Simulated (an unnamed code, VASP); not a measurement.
**Mg in VASP and in the unnamed code**

```
Mg
1.0
    -1.82196    1.82196    1.69805
     1.82196   -1.82196    1.69805
     1.82196    1.82196   -1.69805
Mg
1
Direct
  0.00000 0.00000 0.00000
```

Alike in both runs: task single point; functional PBEsol; k mesh 20 × 20 × 20; occupations gaussian, width 0.15 eV; no spin polarisation.

|  | VASP | unnamed code |
| --- | --- | --- |
| version | VASP 6.6.1 | unnamed code |
| potentials or method | VASP PAW PBE potentials, release 64 (Mg) | scalar-relativistic, plane waves, PAW |
| plane-wave cutoff (eV) | 520 | 520 |
| valence electrons in the cell | 2 | 10 |

```tsv
	VASP	unnamed code	unnamed code less VASP
gap on the k mesh at the Fermi level (eV)	none	none	-
pressure (GPa)	-0.1	0.0	+0.05
traceless stress, the component that is largest in VASP (GPa)	0.08	0.08	-0.002
```

VASP's potentials were made for PBE, not for PBEsol. A gap of «none» marks a metal or a gap that the smearing closes. VASP's potentials hold 2 valence electrons a cell and the unnamed code's 10, so a difference there can come from the potentials and not from the codes.

Run times:

- unnamed code: 13 s of wall time on 1 thread of an Arm Neoverse N1, started by `dft run input.yaml --threads 1 --pin off --max-ram 2048MiB --backend cpu --events-out ev --progress --plain --runs-dir out`.

Each time is that of a single run on a host shared with other jobs, which can slow it. A time includes anything else that the run computed. The unnamed code was a development build. These times show the scale of the cost.
